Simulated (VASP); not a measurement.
A run of VASP 6.6.1 is set up as follows.

Contents of INCAR:

```
PREC = Accurate
ENCUT = 520
EDIFF = 1E-6
ISMEAR = 0
SIGMA = 0.1
LREAL = False
LASPH = True
NELM = 100
ALGO = Normal
ISIF = 2
LWAVE = False
LCHARG = False
LDIPOL = True
IDIPOL = 3
DIPOL = 0.5 0.5 0.327
GGA = CA
NBANDS = 33
```

File KPOINTS:

```
Automatic mesh
0
Gamma
  6 6 1
```

The input POSCAR:

```
Al12O
1.0
    5.6336864727      0.0000000000      0.0000000000
   -2.8168432363      4.8789156023      0.0000000000
    0.0000000000      0.0000000000     20.0321727095
Al O
12 1
Direct
    0.3333333334      0.1666666667      0.1996787896
    0.3333333334      0.6666666667      0.1996787896
    0.8333333334      0.1666666667      0.1996787896
    0.8333333333      0.6666666667      0.1996787896
    0.1666666667      0.3333333333      0.3128097176
    0.1666666667      0.8333333333      0.3128097176
    0.6666666667      0.3333333333      0.3128097176
    0.6666666667      0.8333333333      0.3128097176
    0.0000000000      0.0000000000      0.4259234799
    0.0000000000      0.5000000000      0.4259234799
    0.5000000000      0.0000000000      0.4259234799
    0.5000000000      0.5000000000      0.4259234799
    0.0833333334      0.1666666667      0.4973802612
```

Potentials or basis: VASP PAW LDA potentials, release 64 (Al, O).

The run is started by

```bash
$ cat potpaw_LDA.64/Al/POTCAR potpaw_LDA.64/O/POTCAR > POTCAR
$ mpirun -np 1 vasp_std > vasp.out
```

Predict the band gap on the k mesh.

zero (bands 21 and 22 overlap by 0.64 eV).

What does it give for the largest force?

2.246 eV/Å.

Forces on the atoms (eV/Å):
```
Al   0.065 -0.004 -0.089
Al   0.000 -0.023 -0.133
Al  -0.065 -0.004 -0.089
Al   0.000  0.021 -0.193
Al   0.000  0.067  0.187
Al  -0.006  0.061  0.066
Al   0.000  0.018 -0.025
Al   0.006  0.061  0.066
Al   0.000 -1.501 -1.094
Al   0.246 -0.314  0.601
Al   0.000 -0.304 -0.108
Al  -0.246 -0.314  0.601
O    0.000  2.237  0.208
```

Time and hardware: the LDA single point behind this (13 atoms in its input) took 4.6 min on one MPI rank of Intel Xeon 6975P-C (Granite Rapids). The host was shared with other jobs.
